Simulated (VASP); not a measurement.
A run of VASP 6.6.1 is set up as follows.

File INCAR:

```
PREC = Accurate
ENCUT = 520
EDIFF = 1E-6
ISMEAR = -1
SIGMA = 0.05
LREAL = False
LASPH = True
NELM = 80
ALGO = Normal
ISIF = 2
LWAVE = False
LCHARG = True
GGA = PE
LELF = True
LVHAR = True
NBANDS = 37
```

File KPOINTS:

```
regular mesh
0
Gamma
  5 5 5
```

Contents of POSCAR:

```
Cu2O
1.0
    4.2600000000      0.0852000000      0.0000000000
    0.0852000000      4.2600000000      0.0000000000
    0.0000000000      0.0000000000      4.2600000000
Cu O
4 2
Direct
    0.7500000000      0.2500000000      0.7500000000
    0.7500000000      0.7500000000      0.2500000000
    0.2500000000      0.7500000000      0.7500000000
    0.2500000000      0.2500000000      0.2500000000
    0.5000000000      0.5000000000      0.5000000000
    0.0000000000      0.0000000000      0.0000000000
```

Potentials or basis: VASP PAW PBE potentials, release 64 (Cu, O).

Command:

```sh
$ cat potpaw_PBE.64/Cu/POTCAR potpaw_PBE.64/O/POTCAR > POTCAR
$ mpirun -np 1 vasp_std > vasp.out
```

(1) What does it give for the band gap on the k mesh?

(2) Predict the pressure.

Results:

(1) 0.51 eV, direct.

(2) 4.4 GPa.

Run time: the PBE single point behind this (6 atoms in its input) took 72 s on one MPI rank of AMD EPYC 7R43 (Zen 3). The host was shared with other jobs.
